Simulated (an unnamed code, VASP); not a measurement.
# Two plane-wave programs on C

```xyz
1
Lattice="-0.8725 1.0287 1.6782 0.8725 -1.0287 1.6782 0.8725 1.0287 -1.6782" Properties=species:S:1:pos:R:3 pbc="T T T"
C     0.0000    1.0287    0.0000
```

Alike in both runs: task relaxation of cell and atoms; functional PBE; k mesh 12 × 12 × 12; occupations gaussian, width 0.1 eV; no spin polarisation.

```csv
,VASP,unnamed code
version,VASP 6.6.1,unnamed code
potentials or method,"VASP PAW PBE potentials, release 64 (C)","scalar-relativistic, plane waves, PAW"
plane-wave cutoff (eV),600,420
valence electrons in the cell,4,4
```

|  | VASP | unnamed code | unnamed code less VASP |
| --- | --- | --- | --- |
| gap on the k mesh at the Fermi level, each at its own relaxed structure (eV) | none | none | - |
| relaxed volume (Å³/atom) | 9.37 | 10.11 | +0.743 |
| relaxed length of the cell vector where the two differ most in proportion (Å) | 2.956 | 3.991 | +1.0342 |

A gap of «none» marks a metal or a gap that the smearing closes. One of these differences is far larger than is usual between the two programs; its cause wasn't traced.

The k mesh is coarse, so the values compare programs but aren't converged. Noted on VASP's run: the volume moved by over 15 %.

How long it took:

- unnamed code: 122 s of wall time on 1 thread of an Arm Neoverse N1, started by `dft run input.yaml --threads 1 --pin off --max-ram 2560MiB --backend cpu --events-out ev --progress --plain --runs-dir out`.

Each run was timed once on a shared host, so it is rough. The unnamed code's time covers its whole relaxation, of 41 steps. The unnamed code was a development build. These times show the scale of the cost.
